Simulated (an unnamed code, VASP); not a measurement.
# TlS2: VASP beside the unnamed code

```
Tl S
1.0
     3.62921    0.00000    0.00000
     0.00000    3.62921    0.00000
     0.00000    0.00000    5.51498
Tl S
1 2
Cartesian
  1.8146 1.8146 2.7575
  0.0000 1.8146 0.0000
  1.8146 0.0000 0.0000
```

Alike in both runs: task relaxation of cell and atoms; functional PBE; k mesh 12 × 12 × 8; occupations gaussian, width 0.1 eV; no spin polarisation.

|  | VASP | unnamed code |
| --- | --- | --- |
| version | VASP 6.6.1 | unnamed code |
| potentials or method | VASP PAW PBE potentials, release 64 (Tl_d, S) | scalar-relativistic, plane waves, PAW |
| plane-wave cutoff (eV) | 600 | 420 |
| valence electrons in the cell | 25 | 25 |

|  | VASP | unnamed code | unnamed code less VASP |
| --- | --- | --- | --- |
| gap on the k mesh at the Fermi level, each at its own relaxed structure (eV) | none | none | - |
| relaxed volume (Å³/atom) | 24.07 | 24.09 | +0.018 |
| relaxed length of the cell vector where the two differ most in proportion (Å) | 5.507 | 5.511 | +0.0038 |

A gap of «none» marks a metal or a gap that the smearing closes.

Neither program's run includes spin-orbit coupling.

How long it took:

- unnamed code: 82 s of wall time on 1 thread of an Arm Neoverse N1, started by `dft run input.yaml --threads 1 --pin off --max-ram 2560MiB --backend cpu --events-out ev --progress --plain --runs-dir out`.

Each time is that of a single run on a host shared with other jobs, which can slow it. The unnamed code's time covers its whole relaxation, of 4 steps. The unnamed code was a development build.
